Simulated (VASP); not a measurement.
# MgH8Cl2O4 in VASP: a series of runs

Runs on MgH8Cl2O4. Level: r2SCAN+D3(BJ). Tasks: single point.

All numbers are computed with VASP 6.6.1; they aren't measurements. Logs are shortened: lines on timing, memory, paths and dates and some standing lists are left out, and cuts for length are marked.

## 1. The cell of the first run

The cell holds a disordered packing, 15 atoms: a = 5.708 Å, b = 5.708 Å, c = 5.708 Å, α = 90.00°, β = 90.00°, γ = 90.00°.

## 2. Single point, r2SCAN+D3(BJ)

File POSCAR:

```
MgH8Cl2O4
1.0
    5.7082670000      0.0000000000      0.0000000000
    0.0000000000      5.7082670000      0.0000000000
    0.0000000000      0.0000000000      5.7082670000
O H Mg Cl
4 8 1 2
Direct
    0.0081285616      0.7573226690      0.7997523592
    0.6666296443      0.5366076955      0.3480741178
    0.9870771637      0.0235272807      0.3056093907
    0.7643475682      0.3471806767      0.8869241751
    0.1488893214      0.8595428350      0.7371939680
   -0.1166553702      0.8180241043      0.6941686505
    0.5638138510      0.6501097443      0.4583352531
    0.5816651534      0.4255231929      0.2766163531
    1.1102493979      0.1056362640      0.2182974272
    0.8858555495      0.1141852685      0.4218968734
    0.7175908205      0.1702267956      0.8819314163
    0.8582114326      0.3513325498      0.7505255098
    0.8925475981      0.6382322341      0.1018347600
    0.2359910635      0.4603849119      0.1567551062
    0.4473687023     -0.0461436019      0.5037430800
```

File INCAR.step1:

```
PREC     = Accurate       # precision mode
ENCUT    = 580            # plane-wave cutoff, eV
ISMEAR   = -1             # smearing method
SIGMA    = 0.05           # smearing width, eV
LREAL    = False          # projectors in reciprocal space
LASPH    = True           # aspherical terms in the spheres
NELM     = 120            # most SCF steps
NBANDS   = 37             # bands
GGA      = PE             # functional
ALGO     = Normal         # electronic algorithm
EDIFF    = 1E-5           # SCF threshold, eV
LWAVE    = True           # write WAVECAR
LCHARG   = False          # write CHGCAR
GGA_COMPAT= False
```

File INCAR.step2:

```
PREC     = Accurate       # precision mode
ENCUT    = 580            # plane-wave cutoff, eV
EDIFF    = 1E-6           # SCF threshold, eV
ISMEAR   = -1             # smearing method
SIGMA    = 0.05           # smearing width, eV
LREAL    = False          # projectors in reciprocal space
LASPH    = True           # aspherical terms in the spheres
NELM     = 120            # most SCF steps
ALGO     = Normal         # electronic algorithm
ISIF     = 2              # what is computed and relaxed
LWAVE    = False          # write WAVECAR
LCHARG   = False          # write CHGCAR
METAGGA  = R2SCAN         # meta-GGA
LMIXTAU  = True         
IVDW     = 12             # dispersion correction
VDW_S6   = 1.0          
VDW_S8   = 0.78981345   
VDW_A1   = 0.49484001   
VDW_A2   = 5.73083694   
NBANDS   = 37             # bands
ISTART   = 1            
GGA_COMPAT= False
```

File KPOINTS:

```
regular mesh
0
Gamma
  1 1 1
```

Potentials or basis: VASP PAW PBE potentials, release 64 (O, H, Mg, Cl).

Started as:

```console
cat potpaw_PBE.64/O/POTCAR potpaw_PBE.64/H/POTCAR potpaw_PBE.64/Mg/POTCAR potpaw_PBE.64/Cl/POTCAR > POTCAR
cp INCAR.step1 INCAR
mpirun -np 1 vasp_gam > vasp.out
cp INCAR.step2 INCAR
mpirun -np 1 vasp_gam > vasp.out
```

OUTCAR:

```text
PREC = Accurate
   ENCUT = 580
   EDIFF = 1E-6
   ISMEAR = -1
   LREAL = False
   LASPH = True
   NELM = 120
   ISIF = 2
   METAGGA = R2SCAN
   IVDW = 12
   ISTART = 1
 IVDW          = 12

 ion  position               nearest neighbor table
   1  0.008  0.757  0.800-   6 1.00   5 1.06  13 1.97
   2  0.667  0.537  0.348-   8 0.90   7 1.08  13 1.99
   3  0.987  0.024  0.306-   9 0.98  10 1.02  13 2.55
   4  0.764  0.347  0.887-  12 0.95  11 1.05  13 2.19
   5  0.149  0.860  0.737-   1 1.06
   6  0.883  0.818  0.694-   1 1.00
   7  0.564  0.650  0.458-   2 1.08
   8  0.582  0.426  0.277-   2 0.90
   9  0.110  0.106  0.218-   3 0.98
  10  0.886  0.114  0.422-   3 1.02
  11  0.718  0.170  0.882-   4 1.05
  12  0.858  0.351  0.751-   4 0.95
  13  0.893  0.638  0.102-   1 1.97   2 1.99   4 2.19  14 2.23   3 2.55
  14  0.236  0.460  0.157-  13 2.23
  15  0.447  0.954  0.504-

  LATTYP: Found a simple cubic cell.
 ALAT       =     5.7082670000

  Lattice vectors:

 A1 = (   5.7082670000,   0.0000000000,   0.0000000000)
 A2 = (   0.0000000000,   5.7082670000,   0.0000000000)
 A3 = (   0.0000000000,   0.0000000000,   5.7082670000)

Analysis of symmetry for initial positions (statically):
=====================================================================
 Subroutine PRICEL returns:
 Original cell was already a primitive cell.

 Routine SETGRP: Setting up the symmetry group for a
 simple cubic supercell.

 Subroutine GETGRP returns: Found  1 space group operations
 (whereof  1 operations were pure point group operations)
 out of a pool of 48 trial point group operations.

The static configuration has the point symmetry C_1 .

Analysis of symmetry for dynamics (positions and initial velocities):
=====================================================================
 Subroutine PRICEL returns:
 Original cell was already a primitive cell.

 Routine SETGRP: Setting up the symmetry group for a
 simple cubic supercell.

 Subroutine GETGRP returns: Found  1 space group operations
 (whereof  1 operations were pure point group operations)
 out of a pool of 48 trial point group operations.

The dynamic configuration has the point symmetry C_1 .
[... 110 lines left out ...]
   TEBEG  =    0.0;   TEEND  =   0.0 temperature during run
   PSTRESS=    0.0 pullay stress
   NELECT =      48.0000    total number of electrons
   NUPDOWN=      -1.0000    fix difference up-down
   EMIN   =  10.00;   EMAX   =-10.00  energy-range for DOS
   EFERMI =   0.00;   METHOD = LEGACY
   ISMEAR =    -1;   SIGMA  =   0.05  broadening in eV -4-tet -1-fermi 0-gaus
   EFERMI_NEDOS =   21; number of points for ismear=-14 and -15
   IALGO  =     38    algorithm
   IMIX   =      4    mixing-type and parameters
     AMIX     =   0.40;   BMIX     =  1.00
     AMIX_MAG =   1.60;   BMIX_MAG =  1.00
  volume/ion in A,a.u.               =      12.40        83.68
  Fermi-wavevector in a.u.,A,eV,Ry     =   1.042280  1.969623 14.780649  1.086347
  Thomas-Fermi vector in A             =   2.176938
   LORBIT       =      0    0 simple, 1 ext, 2 COOP (PROOUT), +10 PAW based schemes
   METAGGA = R2SCAN    functional components
   LHFCALC =     F    Hartree Fock is set to
   AEXX    =    0.0000 exact exchange contribution
   IVDW    =    12    specifies the selected vdW correction
   LEPSILON=     F    determine dielectric tensor
   LRPA    =     F    only Hartree local field effects (RPA)
 non-spin polarized calculation
  energy-cutoff  :      580.00
  volume of cell :      186.00
 maximum number of plane-waves:      2944
 NGX is ok and might be reduce to    48

 number of electron      47.9999996 magnetization

 Free energy of the ion-electron system (eV)
  ---------------------------------------------------
  ext. energy  EPLUGINS =         0.00000000
  ---------------------------------------------------
  free energy    TOTEN  =       -83.63284434 eV

  energy without entropy =      -83.63284434  energy(sigma->0) =      -83.63284434

 E-fermi :  -0.6299     XC(G=0):  -7.8375

 val. band max:       -1.8322443834   @ k =   0.0000   0.0000   0.0000
 cond. band min:       2.0290828003   @ k =   0.0000   0.0000   0.0000
 fundamental gap:      3.8613271837
 Fermi energy:        -0.6299164334

 k-point     1 :       0.0000    0.0000    0.0000
  band No.  band energies     occupation
      1     -23.2882      2.00000
      2     -23.0373      2.00000
      3     -22.5242      2.00000
      4     -21.8384      2.00000
      5     -14.9622      2.00000
      6     -14.7058      2.00000
[... 28 lines left out ...]
     35       9.0645      0.00000
     36       9.4784      0.00000
 [bands above 36 left out]

------------------------ aborting loop because EDIFF is reached ----------------------------------------

 Edisp (eV)   -0.48446

 E8    (eV) :    -0.1007

  FORCE on cell =-STRESS in cart. coord.  units (eV):
  Direction    XX          YY          ZZ          XY          YZ          ZX
  --------------------------------------------------------------------------------------
  -------------------------------------------------------------------------------------
  Total       0.96406    -4.12825    -1.16560     0.50477    -1.63092     4.99178
  in kB       8.30431   -35.56014   -10.04028     4.34805   -14.04849    42.99846
  external pressure =      -12.43 kB  Pullay stress =        0.00 kB

 VOLUME and BASIS-vectors are now :
 -----------------------------------------------------------------------------
  energy-cutoff  :      580.00
  volume of cell :      186.00
      direct lattice vectors                 reciprocal lattice vectors
     5.708267000  0.000000000  0.000000000     0.175184517  0.000000000  0.000000000
     0.000000000  5.708267000  0.000000000     0.000000000  0.175184517  0.000000000
     0.000000000  0.000000000  5.708267000     0.000000000  0.000000000  0.175184517

 POSITION                                       TOTAL-FORCE (eV/Angst)
 -----------------------------------------------------------------------------------
      0.04640      4.32300      4.56520         0.303049      2.556482     -1.983861
      3.80530      3.06310      1.98690         3.326124      4.234385      3.280881
      5.63450      0.13430      1.74450        -2.257308     -0.915790      0.378014
      4.36310      1.98180      5.06280        -1.180232     -3.048209      0.485203
      0.84990      4.90650      4.20810        -0.956863     -1.569393      0.730169
      5.04237      4.66950      3.96250         0.395481     -0.569536      0.279827
      3.21840      3.71100      2.61630         0.762175     -0.921338     -1.778166
      3.32030      2.42900      1.57900        -3.119654     -3.066560     -1.480682
      0.62933      0.60300      1.24610        -0.550988      0.785659      1.097106
      5.05670      0.65180      2.40830         1.631764     -0.630465     -2.281311
      4.09620      0.97170      5.03430         0.182234      3.044810      0.530794
      4.89890      2.00550      4.28420         0.817035      0.587212     -1.078836
      5.09490      3.64320      0.58130        -0.025799      0.046747      0.844380
      1.34710      2.62800      0.89480         0.116390     -0.482335     -0.362848
      2.55370      5.44487      2.87550         0.556593     -0.051668      1.339330
 -----------------------------------------------------------------------------------
    total drift:                               -0.000070     -0.000812     -0.001370

  FREE ENERGIE OF THE ION-ELECTRON SYSTEM (eV)
  ---------------------------------------------------
  free  energy   TOTEN  =       -84.1173030798 eV

  energy  without entropy=      -84.1173030797  energy(sigma->0) =      -84.11730308
```

OUTCAR.step1:

```text
PREC = Accurate
   ENCUT = 580
   ISMEAR = -1
   LREAL = False
   LASPH = True
   NELM = 120
[... 285 lines left out ...]
      5.09490      3.64320      0.58130        -0.008803      0.101527      0.881290
      1.34710      2.62800      0.89480         0.188754     -0.534755     -0.366975
      2.55370      5.44487      2.87550         0.523743     -0.075938      1.353139
 -----------------------------------------------------------------------------------
    total drift:                               -0.000615      0.001175      0.000583

  FREE ENERGIE OF THE ION-ELECTRON SYSTEM (eV)
  ---------------------------------------------------
  free  energy   TOTEN  =       -66.9552172187 eV

  energy  without entropy=      -66.9552172187  energy(sigma->0) =      -66.95521722
```

It took 90 s on 1 thread of Intel Xeon (Emerald Rapids), shared host; peak memory 0.34 GiB.

What came out:

* Free energy: -84.1173 eV
* Pressure: -1.2 GPa
* Largest force: 6.305 eV/Å
* Dispersion energy per atom: -0.032 eV

Forces on the atoms (eV/Å):
```
O    0.303  2.556 -1.984
O    3.326  4.234  3.281
O   -2.257 -0.916  0.378
O   -1.180 -3.048  0.485
H   -0.957 -1.569  0.730
H    0.395 -0.570  0.280
H    0.762 -0.921 -1.778
H   -3.120 -3.067 -1.481
H   -0.551  0.786  1.097
H    1.632 -0.630 -2.281
H    0.182  3.045  0.531
H    0.817  0.587 -1.079
Mg  -0.026  0.047  0.844
Cl   0.116 -0.482 -0.363
Cl   0.557 -0.052  1.339
```

Levels at points of the mesh, in eV from the Fermi level:
```tsv
k point	band 20	band 21	band 22	band 23	band 24	band 25	band 26	band 27	band 28	band 29
(0.00, 0.00, 0.00)	-1.90	-1.60	-1.48	-1.38	-1.20	2.66	5.70	6.66	7.05	7.35
```

Caveat: the k points lie up to 1.10 Å⁻¹ apart, too coarse for converged energies, forces and pressures; the atoms stand as in a frame of molecular dynamics; the PAW data sets were made with another functional, which shifts forces and pressure a little.

## 3. Single point, r2SCAN+D3(BJ)

File POSCAR:

```
MgH8Cl2O4
1.0
    5.7082670000      0.0000000000      0.0000000000
    0.0000000000      5.7082670000      0.0000000000
    0.0000000000      0.0000000000      5.7082670000
O H Mg Cl
4 8 1 2
Direct
    0.0405727342      0.7484232955      0.7501926592
    0.7072899708      0.5598897178      0.4096865126
    0.9179493531      0.0026628047      0.2128316703
    0.7470568563      0.3592333715      0.9264282838
    0.0730344253      0.5816125980      0.7596000678
    0.1918095282      0.8180416228      0.7431327231
    0.8311979801      0.6482177516      0.4926889369
    0.5470311743      0.6545419126      0.4361218562
    1.0242688368      0.1332278255      0.2257252508
    0.7813930217      0.0344062392      0.3115656643
    0.7163119735      0.3626494696      0.7531532775
    0.8076006255      0.2093454984      0.9697864518
    0.8579836928      0.6322058867      0.1171984422
    0.2136900744      0.4483672540      0.1647610387
    0.4756434834     -0.0006306643      0.5679657241
```

File INCAR.step1:

```
SYSTEM = MgH8Cl2O4
ALGO = Normal ; EDIFF = 1E-5
ENCUT = 580 ; GGA = PE
GGA_COMPAT = .FALSE. ; ISMEAR = -1
LASPH = .TRUE. ; LCHARG = .FALSE.
LREAL = .FALSE. ; LWAVE = .TRUE.
NBANDS = 37 ; NELM = 120
PREC = Accurate ; SIGMA = 0.05
```

File INCAR.step2:

```
SYSTEM = MgH8Cl2O4
ALGO = Normal ; EDIFF = 1E-6
ENCUT = 580 ; GGA_COMPAT = .FALSE.
ISIF = 2 ; ISMEAR = -1
ISTART = 1 ; IVDW = 12
LASPH = .TRUE. ; LCHARG = .TRUE.
LELF = .TRUE. ; LMIXTAU = .TRUE.
LREAL = .FALSE. ; LVHAR = .TRUE.
LWAVE = .FALSE. ; METAGGA = R2SCAN
NBANDS = 37 ; NELM = 120
PREC = Accurate ; SIGMA = 0.05
VDW_A1 = 0.49484001 ; VDW_A2 = 5.73083694
VDW_S6 = 1.0 ; VDW_S8 = 0.78981345
```

File KPOINTS:

```
k-points
0
G
  1 1 1
  0 0 0
```

Potentials or basis: VASP PAW PBE potentials, release 64 (O, H, Mg, Cl).

Started as:

```console
cat potpaw_PBE.64/O/POTCAR potpaw_PBE.64/H/POTCAR potpaw_PBE.64/Mg/POTCAR potpaw_PBE.64/Cl/POTCAR > POTCAR
cp INCAR.step1 INCAR
mpirun -np 1 vasp_gam > vasp.out
cp INCAR.step2 INCAR
mpirun -np 1 vasp_gam > vasp.out
```

Run time: 2 min. Hardware: 1 thread of Intel Xeon 8481C, shared host; peak memory 0.35 GiB.

The run converged. Its results:

| Item | Value |
| --- | --- |
| Free energy | -85.3174 eV |
| Pressure | -0.9 GPa |
| Largest force | 2.692 eV/Å |
| Dispersion energy per atom | -0.032 eV |

Forces on the atoms (eV/Å):
```
O   -2.127 -1.362  0.430
O   -1.521  1.270  0.621
O   -1.463 -1.477 -0.425
O   -0.565  1.419 -2.216
H    0.415 -0.034 -0.053
H    1.425  0.997 -0.360
H   -0.722  0.102  0.633
H    2.280 -0.764  0.073
H    1.005  0.529  0.158
H   -0.132  0.266  0.508
H   -0.099 -0.518  1.529
H    0.142 -0.939  0.052
Mg   0.930  0.788 -1.262
Cl   0.289 -0.070  0.438
Cl   0.144 -0.206 -0.126
```

Stress tensor (GPa, compression positive):
```
-1.16 -0.13  0.18
-0.13 -1.49 -0.16
 0.18 -0.16  0.02
```

Levels at points of the mesh, in eV from the Fermi level:
```csv
k point,band 21,band 22,band 23,band 24,band 25,band 26,band 27,band 28
"(0.00, 0.00, 0.00)",-2.10,-1.70,-1.45,-1.27,3.05,5.68,6.69,7.19
```

Caveat: the k points lie up to 1.10 Å⁻¹ apart, too coarse for converged energies, forces and pressures; the PAW data sets were made with another functional, which shifts forces and pressure a little.

## 4. Single point, r2SCAN+D3(BJ)

File POSCAR:

```
MgH8Cl2O4
1.0
    5.7082670000      0.0000000000      0.0000000000
    0.0000000000      5.7082670000      0.0000000000
    0.0000000000      0.0000000000      5.7082670000
O H Mg Cl
4 8 1 2
Direct
    0.0401698099      0.7065191590      0.7625256492
    0.7345662002      0.5713993406      0.4158179707
    0.9058616214     -0.0333901690      0.2405808978
    0.7514539877      0.3612655119      0.9120456349
    0.1139224917      0.5490457962      0.8120678307
    0.0522575416      0.7418538761      0.6132684403
    0.6632661016      0.6801013337      0.5420033786
    0.6875291573      0.4133478690      0.4371904818
    0.9918947379      0.0961412632      0.3187482295
    0.7099002202     -0.0244557586      0.3034896581
    0.5724679662      0.3483018576      0.8836657430
    0.8225088280      0.2294391625      1.0143884300
    0.8635545604      0.6720253275      0.1055661902
    0.2011468630      0.4211610985      0.1320190524
    0.5032876002      0.0095825931      0.5163213283
```

File INCAR.step1:

```
SYSTEM = MgH8Cl2O4
PREC = Accurate
ENCUT = 580
ISMEAR = -1
SIGMA = 0.05
LREAL = .False.
LASPH = .True.
NELM = 120
NBANDS = 37
GGA = PE
ALGO = Normal
EDIFF = 1E-5
LWAVE = .True.
LCHARG = .False.
GGA_COMPAT = .False.
```

File INCAR.step2:

```
SYSTEM = MgH8Cl2O4
PREC = Accurate
ENCUT = 580
EDIFF = 1E-6
ISMEAR = -1
SIGMA = 0.05
LREAL = .False.
LASPH = .True.
NELM = 120
ALGO = Normal
ISIF = 2
LWAVE = .False.
LCHARG = .True.
METAGGA = R2SCAN
LMIXTAU = .True.
IVDW = 12
VDW_S6 = 1.0
VDW_S8 = 0.78981345
VDW_A1 = 0.49484001
VDW_A2 = 5.73083694
LELF = .True.
LVHAR = .True.
NBANDS = 37
ISTART = 1
GGA_COMPAT = .False.
```

File KPOINTS:

```
Automatic mesh
0
Gamma
  1 1 1
  0 0 0
```

Started as:

```console
cat potpaw_PBE.64/O/POTCAR potpaw_PBE.64/H/POTCAR potpaw_PBE.64/Mg/POTCAR potpaw_PBE.64/Cl/POTCAR > POTCAR
cp INCAR.step1 INCAR
mpirun -np 1 vasp_gam > vasp.out
cp INCAR.step2 INCAR
mpirun -np 1 vasp_gam > vasp.out
```

It took 1.7 min on 1 thread of Intel Xeon (Emerald Rapids), shared host; peak memory 0.35 GiB.

The run converged. Its results:

```yaml
Free_energy: -84.1592 eV
Pressure: -0.9 GPa
Largest_force: 7.547 eV/Å
Dispersion_energy_per_atom: -0.032 eV
```

Forces in eV/Å, atoms in the order of the input:
```
O   -0.053 -2.299  7.188
O   -0.348  1.472  0.613
O   -1.554  1.564  0.331
O   -1.792 -0.709  0.908
H   -0.500  1.749 -1.012
H    0.580  1.103 -5.794
H    0.576 -1.145 -1.731
H   -0.557 -0.854  0.498
H   -0.312 -0.890 -0.752
H    1.791  0.708  0.751
H    2.625 -0.643  0.799
H   -1.422  1.245 -1.464
Mg   0.914 -1.478 -1.054
Cl   0.498 -0.026  0.602
Cl  -0.447  0.204  0.117
```

Stress tensor (GPa, compression positive):
```
-4.38  1.53 -0.76
 1.53 -0.59 -0.72
-0.76 -0.72  2.14
```

Levels at points of the mesh, in eV from the Fermi level:
```tsv
k point	band 22	band 23	band 24	band 25	band 26	band 27
(0.00, 0.00, 0.00)	-1.52	-1.48	-1.28	3.36	6.18	6.70
```

Caveat: the k points lie up to 1.10 Å⁻¹ apart, too coarse for converged energies, forces and pressures; the PAW data sets were made with another functional, which shifts forces and pressure a little.

(Part 1 of 2 ends here.)
